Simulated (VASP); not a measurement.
# KRb (P4/mmm) in VASP: a series of runs

KRb is run at these levels: PBE; tasks: relaxation of cell and atoms, single point.

All numbers are computed with VASP 6.6.1; they aren't measurements. Logs are shortened: lines on timing, memory, paths and dates and some standing lists are left out, and cuts for length are marked.

## (1) The cell of the first run

It takes space group P4/mmm (No. 123, tetragonal). Conventional cell: a = 3.826 Å, b = 3.826 Å, c = 5.508 Å, α = 90.00°, β = 90.00°, γ = 90.00°. K (site symmetry 4/mmm) has 2 Rb at 2.75 Å within 3.6 Å. Rb (site symmetry 4/mmm) has 2 K at 2.75 Å within 3.6 Å.

The cell was generated, and may not be a known phase.

## (2) Relaxation of cell and atoms, PBE

Input file INCAR:

```
SYSTEM = KRb
  ALGO = Normal
  EDIFF = 1E-7
  EDIFFG = -0.08
  ENCUT = 500
  GGA = PE
  GGA_COMPAT = .FALSE.
  IBRION = 2
  ISIF = 3
  ISMEAR = 0
  LASPH = .TRUE.
  LCHARG = .FALSE.
  LREAL = .FALSE.
  LWAVE = .FALSE.
  NELM = 120
  NELMIN = 4
  NSW = 36
  PREC = Accurate
  SIGMA = 0.2
```

Input file KPOINTS:

```
k-points
0
G
  5 5 4
  0 0 0
```

Input file POSCAR:

```
KRb
1.0
    3.8261565200      0.0000000000      0.0000000000
    0.0000000000      3.8261565200      0.0000000000
    0.0000000000      0.0000000000      5.5077033000
K Rb
1 1
Direct
    0.0000000000      0.0000000000      0.5000000000
    0.0000000000      0.0000000000      0.0000000000
```

Potentials or basis: VASP PAW PBE potentials, release 64 (K_sv, Rb_sv).

Launch:

```
$ cat potpaw_PBE.64/K_sv/POTCAR potpaw_PBE.64/Rb_sv/POTCAR > POTCAR
$ mpirun -np 1 vasp_std > vasp.out
```

OUTCAR:

```text
SYSTEM = KRb
   EDIFF = 1E-7
   EDIFFG = -0.08
   ENCUT = 500
   GGA = PE
   IBRION = 2
   ISIF = 3
   ISMEAR = 0
   LASPH = .TRUE.
   LREAL = .FALSE.
   NELM = 120
   NELMIN = 4
   NSW = 36
   PREC = Accurate

 ion  position               nearest neighbor table
   1  0.000  0.000  0.500-   2 2.75   2 2.75   2 4.71   2 4.71   2 4.71   2 4.71   2 4.71   2 4.71
                             2 4.71   2 4.71
   2  0.000  0.000  0.000-   1 2.75   1 2.75   1 4.71   1 4.71   1 4.71   1 4.71   1 4.71   1 4.71
                             1 4.71   1 4.71

  LATTYP: Found a simple tetragonal cell.
 ALAT       =     3.8261565200
 C/A-ratio  =     1.4394871907

  Lattice vectors:

 A1 = (   3.8261565200,   0.0000000000,   0.0000000000)
 A2 = (   0.0000000000,   3.8261565200,   0.0000000000)
 A3 = (   0.0000000000,   0.0000000000,   5.5077033000)

Analysis of symmetry for initial positions (statically):
=====================================================================
 Subroutine PRICEL returns:
 Original cell was already a primitive cell.

 Routine SETGRP: Setting up the symmetry group for a
 simple tetragonal supercell.

 Subroutine GETGRP returns: Found 16 space group operations
 (whereof 16 operations were pure point group operations)
 out of a pool of 16 trial point group operations.

The static configuration has the point symmetry D_4h.

Analysis of symmetry for dynamics (positions and initial velocities):
=====================================================================
 Subroutine PRICEL returns:
 Original cell was already a primitive cell.

 Routine SETGRP: Setting up the symmetry group for a
 simple tetragonal supercell.

 Subroutine GETGRP returns: Found 16 space group operations
 (whereof 16 operations were pure point group operations)
 out of a pool of 16 trial point group operations.

The dynamic configuration has the point symmetry D_4h.

 Subroutine INISYM returns: Found 16 space group operations
 (whereof 16 operations are pure point group operations),
 and found     1 'primitive' translations

----------------------------------------------------------------------------------------

                                     Primitive cell

  volume of cell :      80.6299

  direct lattice vectors                    reciprocal lattice vectors
     3.826156520  0.000000000  0.000000000     0.261358885  0.000000000  0.000000000
     0.000000000  3.826156520  0.000000000     0.000000000  0.261358885  0.000000000
     0.000000000  0.000000000  5.507703300     0.000000000  0.000000000  0.181563883

  length of vectors
     3.826156520  3.826156520  5.507703300     0.261358885  0.261358885  0.181563883

  position of ions in fractional coordinates (direct lattice)
     0.000000000  0.000000000  0.500000000
     0.000000000  0.000000000  0.000000000

  ion indices of the primitive-cell ions
   primitive index   ion index
                 1           1
                 2           2

----------------------------------------------------------------------------------------

 KPOINTS: k-points

Automatic generation of k-mesh.
 Grid dimensions read from file:
 generate k-points for:    5    5    4

 Generating k-lattice:

  Cartesian coordinates                     Fractional coordinates (reciprocal lattice)
     0.052271777  0.000000000  0.000000000     0.200000000  0.000000000  0.000000000
     0.000000000  0.052271777  0.000000000     0.000000000  0.200000000  0.000000000
     0.000000000  0.000000000  0.045390971     0.000000000  0.000000000  0.250000000

  Length of vectors
     0.052271777  0.052271777  0.045390971

  Shift w.r.t. Gamma in fractional coordinates (k-lattice)
     0.000000000  0.000000000  0.000000000

 Subroutine IBZKPT returns following result:
 ===========================================

 Found     18 irreducible k-points:

 Following reciprocal coordinates:
            Coordinates               Weight
  0.000000  0.000000  0.000000      1.000000
  0.200000  0.000000  0.000000      4.000000
  0.400000  0.000000  0.000000      4.000000
  0.200000  0.200000  0.000000      4.000000
  0.400000  0.200000  0.000000      8.000000
  0.400000  0.400000  0.000000      4.000000
[... 10 lines left out ...]
  0.400000  0.200000  0.500000      8.000000
  0.400000  0.400000  0.500000      4.000000
   k-points           NKPTS =     18   k-points in BZ     NKDIM =     18   number of bands    NBANDS=     13
   number of dos      NEDOS =    301   number of ions     NIONS =      2
   total plane-waves  NPLWV =  31360
   dimension x,y,z NGX =    28 NGY =   28 NGZ =   40
   dimension x,y,z NGXF=    56 NGYF=   56 NGZF=   80
   ions per type =               1   1
   NGX,Y,Z   is equivalent  to a cutoff of  12.17, 12.17, 12.07 a.u.
   NGXF,Y,Z  is equivalent  to a cutoff of  24.33, 24.33, 24.15 a.u.
 SYSTEM =  KRb
   PREC   = accura    normal or accurate (medium, high low for compatibility)
   ISTART =      0    job   : 0-new  1-cont  2-samecut
   ICHARG =      2    charge: 1-file 2-atom 10-const
   ISPIN  =      1    spin polarized calculation?
   LNONCOLLINEAR =      F non collinear calculations
   LSORBIT =      F    spin-orbit coupling
   LASPH  =      T    aspherical Exc in radial PAW
   ENCUT  =  500.0 eV  36.75 Ry    6.06 a.u.   6.98  6.98 10.04*2*pi/ulx,y,z
   NELM   =    120;   NELMIN=  4; NELMDL= -5     # of ELM steps
   EDIFF  = 0.1E-06   stopping-criterion for ELM
   LREAL  =      F    real-space projection
   EDIFFG = -.8E-01   stopping-criterion for IOM
   NSW    =     36    number of steps for IOM
   IBRION =      2    ionic relax: 0-MD 1-quasi-New 2-CG
   NFREE  =      1    steps in history (QN), initial steepest desc. (CG)
   ISIF   =      3    stress and relaxation
   ISYM   =      2    0-nonsym 1-usesym 2-fastsym
   POTIM  = 0.5000    time-step for ionic-motion
   TEBEG  =    0.0;   TEEND  =   0.0 temperature during run
   PSTRESS=    0.0 pullay stress
   NELECT =      18.0000    total number of electrons
   NUPDOWN=      -1.0000    fix difference up-down
   EMIN   =  10.00;   EMAX   =-10.00  energy-range for DOS
   EFERMI =   0.00;   METHOD = LEGACY
   ISMEAR =     0;   SIGMA  =   0.20  broadening in eV -4-tet -1-fermi 0-gaus
   EFERMI_NEDOS =   21; number of points for ismear=-14 and -15
   IALGO  =     38    algorithm
   IMIX   =      4    mixing-type and parameters
     AMIX     =   0.40;   BMIX     =  1.00
     AMIX_MAG =   1.60;   BMIX_MAG =  1.00
  volume/ion in A,a.u.               =      40.31       272.06
  Fermi-wavevector in a.u.,A,eV,Ry     =   0.993117  1.876719 13.419168  0.986281
  Thomas-Fermi vector in A             =   2.124976
   LORBIT       =      0    0 simple, 1 ext, 2 COOP (PROOUT), +10 PAW based schemes
   GGA     = PE    functional components
   LHFCALC =     F    Hartree Fock is set to
   AEXX    =    0.0000 exact exchange contribution
   IVDW    =     0    specifies the selected vdW correction
   LEPSILON=     F    determine dielectric tensor
   LRPA    =     F    only Hartree local field effects (RPA)
 conjugate gradient relaxation of ions
 non-spin polarized calculation
 Gauss-broadening in eV      SIGMA  =   0.20
  energy-cutoff  :      500.00
  volume of cell :       80.63
 maximum number of plane-waves:      2060
 NGX is ok and might be reduce to    28
   NGX = 13   NGY = 13   NGZ = 21

--------------------------------------- Ionic step        1  -------------------------------------------

 number of electron      18.0000001 magnetization

 Free energy of the ion-electron system (eV)
  ---------------------------------------------------
  ext. energy  EPLUGINS =         0.00000000
  ---------------------------------------------------
  free energy    TOTEN  =         0.26828824 eV

  energy without entropy =        0.30077960  energy(sigma->0) =        0.28453392

------------------------ aborting loop because EDIFF is reached ----------------------------------------

  FORCE on cell =-STRESS in cart. coord.  units (eV):
  Direction    XX          YY          ZZ          XY          YZ          ZX
  --------------------------------------------------------------------------------------
  -------------------------------------------------------------------------------------
  Total        1.9874820      1.9874820      9.9580647      0.0000000      0.0000000      0.0000000
  in kB       39.4927878     39.4927878    197.8743617      0.0000000      0.0000000      0.0000000
  external PRESSURE =      92.2866458 kB  Pullay stress =       0.0000000 kB
[... 57 lines left out ...]
  energy  without entropy=       -1.2115357914  energy(sigma->0) =       -1.22773869

--------------------------------------- Ionic step        3  -------------------------------------------

 number of electron      17.9999999 magnetization

 E-fermi :   0.4996     XC(G=0):  -6.1380

 val. band max:        0.4910939458   @ k =   0.4000   0.0000   0.5000
 cond. band min:       0.5185108206   @ k =   0.2000   0.2000   0.2500
 fundamental gap:      0.0274168748
 Fermi energy:         0.4995791628

 k-point     1 :       0.0000    0.0000    0.0000
  band No.  band energies     occupation
      1     -31.6891      2.00000
      2     -28.5295      2.00000
      3     -15.2432      2.00000
      4     -15.0973      2.00000
      5     -15.0973      2.00000
      6     -12.6600      2.00000
      7     -12.4723      2.00000
      8     -12.4723      2.00000
      9      -1.8083      2.00000
     10       0.7467      0.08054
     11       1.1220      0.00001
     12       2.9146      0.00000
     13       3.2304      0.00000
[... 447 lines left out ...]
  energy  without entropy=       -1.7086176415  energy(sigma->0) =       -1.72731947

--------------------------------------- Ionic step        8  -------------------------------------------

 number of electron      18.0000008 magnetization

 Free energy of the ion-electron system (eV)
  ---------------------------------------------------
  ext. energy  EPLUGINS =         0.00000000
  ---------------------------------------------------
  free energy    TOTEN  =        -1.75579431 eV

  energy without entropy =       -1.71975620  energy(sigma->0) =       -1.73777526

 E-fermi :  -0.1763     XC(G=0):  -5.4451

 val. band max:       -0.2097934073   @ k =   0.2000   0.2000   0.2500
 cond. band min:      -0.1140470572   @ k =   0.0000   0.0000   0.0000
 fundamental gap:      0.0957463501
 Fermi energy:        -0.1762705098

 k-point     1 :       0.0000    0.0000    0.0000
  band No.  band energies     occupation
      1     -32.4556      2.00000
      2     -29.1858      2.00000
      3     -15.9539      2.00000
      4     -15.8966      2.00000
      5     -15.8966      2.00000
      6     -13.2849      2.00000
      7     -13.2009      2.00000
      8     -13.2009      2.00000
      9      -2.1133      2.00000
     10      -0.1140      0.65995
     11       0.2284      0.00422
     12       2.3484      0.00000
     13       2.5392      0.00000
[... 299 lines left out ...]
  FREE ENERGIE OF THE ION-ELECTRON SYSTEM (eV)
  ---------------------------------------------------
  free  energy   TOTEN  =        -1.7557943104 eV

  energy  without entropy=       -1.7197562017  energy(sigma->0) =       -1.73777526

 reached required accuracy - stopping structural energy minimisation
```

It took 2.3 min on 1 thread of Intel Xeon (Emerald Rapids), shared host; peak memory 0.18 GiB.

What came out:

```yaml
Free_energy: -1.7558 eV
Relaxed_volume: 85.68 Å³/atom
Relaxed_cell: a = 4.458 Å, b = 4.458 Å, c = 8.622 Å, α = 90.00°, β = 90.00°, γ = 90.00°
Space_group_after_relaxing_to_0.1_Å: P4/mmm (No. 123)
Energy_gained_by_relaxing: 1012.0 meV/atom
Ionic_steps: 8
Pressure_after_relaxing: 0.0 GPa
Band_gap_on_the_k_mesh: zero (bands 9 and 10 overlap by 2.24 eV)
```

Step by step:
| step | energy change (eV) | largest force (eV/Å) | pressure (GPa) | volume (Å³) |
| --- | --- | --- | --- | --- |
| 1 | 0.0000 | 0.0000 | 9.23 | 80.63 |
| 2 | -1.5122 | 0.0000 | 3.03 | 109.82 |
| 3 | -1.8711 | 0.0000 | 1.34 | 130.60 |
| 4 | -1.9784 | 0.0000 | -0.15 | 177.71 |
| 5 | -2.0033 | 0.0000 | 0.22 | 161.45 |
| 6 | -2.0028 | 0.0000 | 0.26 | 159.56 |
| 7 | -2.0143 | 0.0000 | 0.17 | 163.49 |
| 8 | -2.0241 | 0.0000 | 0.03 | 171.36 |

Final structure:
```xyz
2
Lattice="4.4580 0.0000 0.0000 0.0000 4.4580 0.0000 0.0000 0.0000 8.6224" Properties=species:S:1:pos:R:3 pbc="T T T"
K     0.0000    0.0000    4.3112
Rb    0.0000    4.4580    0.0000
```

Levels at points of the mesh, in eV from the Fermi level:
| k point | band 5 | band 6 | band 7 | band 8 | band 9 | band 10 | band 11 | band 12 | band 13 |
| --- | --- | --- | --- | --- | --- | --- | --- | --- | --- |
| (0.00, 0.00, 0.00) | -15.72 | -13.11 | -13.02 | -13.02 | -1.94 | 0.06 | 0.40 | 2.52 | 2.72 |
| (0.00, 0.00, 0.50) | -15.72 | -13.11 | -13.02 | -13.02 | -1.38 | -1.31 | 1.92 | 2.40 | 2.65 |

Caveat: the volume moved by over 15 % at a fixed basis, so the end points are rough.

## (3) Single point, PBE

This run uses another cell than the first one, of 88.57 Å³/atom.

Input file INCAR:

```
SYSTEM = KRb
  PREC = Accurate
  ENCUT = 500
  EDIFF = 1E-6
  ISMEAR = 0
  SIGMA = 0.2
  LREAL = .FALSE.
  LASPH = .TRUE.
  NELM = 120
  ALGO = Normal
  ISIF = 2
  LWAVE = .FALSE.
  LCHARG = .FALSE.
  GGA = PE
  NBANDS = 16
  GGA_COMPAT = .FALSE.
```

Input file KPOINTS:

```
regular mesh
0
G
  5 5 4
  0 0 0
```

Input file POSCAR:

```
KRb
1.0
    4.5054473771      0.0000000000      0.0000000000
    0.0000000000      4.5054473771      0.0000000000
    0.0000000000      0.0000000000      8.7260348294
K Rb
1 1
Direct
    0.0000000000      0.0000000000      0.5000000000
    0.0000000000      0.0000000000      0.0000000000
```

Potentials or basis: VASP PAW PBE potentials, release 64 (K_sv, Rb_sv).

Launch:

```
$ cat potpaw_PBE.64/K_sv/POTCAR potpaw_PBE.64/Rb_sv/POTCAR > POTCAR
$ mpirun -np 1 vasp_std > vasp.out
```

Wall time 31 s (1 thread of Intel Xeon 8481C, shared host); peak memory 0.27 GiB.

The run converged. Its results:

```
Free energy            : -1.7874 eV
Pressure               : 0.0 GPa
Band gap on the k mesh : zero (bands 9 and 10 overlap by 2.22 eV)
```

Stress tensor (GPa, compression positive):
```
-0.01  0.00  0.00
 0.00 -0.01  0.00
 0.00  0.00  0.07
```

Levels at points of the mesh, in eV from the Fermi level:
| k point | band 5 | band 6 | band 7 | band 8 | band 9 | band 10 | band 11 | band 12 | band 13 | band 14 |
| --- | --- | --- | --- | --- | --- | --- | --- | --- | --- | --- |
| (0.00, 0.00, 0.00) | -15.74 | -13.11 | -13.03 | -13.03 | -1.90 | 0.05 | 0.40 | 2.53 | 2.71 | 3.38 |
| (0.00, 0.00, 0.50) | -15.74 | -13.11 | -13.03 | -13.03 | -1.35 | -1.29 | 1.90 | 2.36 | 2.65 | 3.16 |

The gap in the log of VASP goes by the Fermi energy; the results here count the filled bands.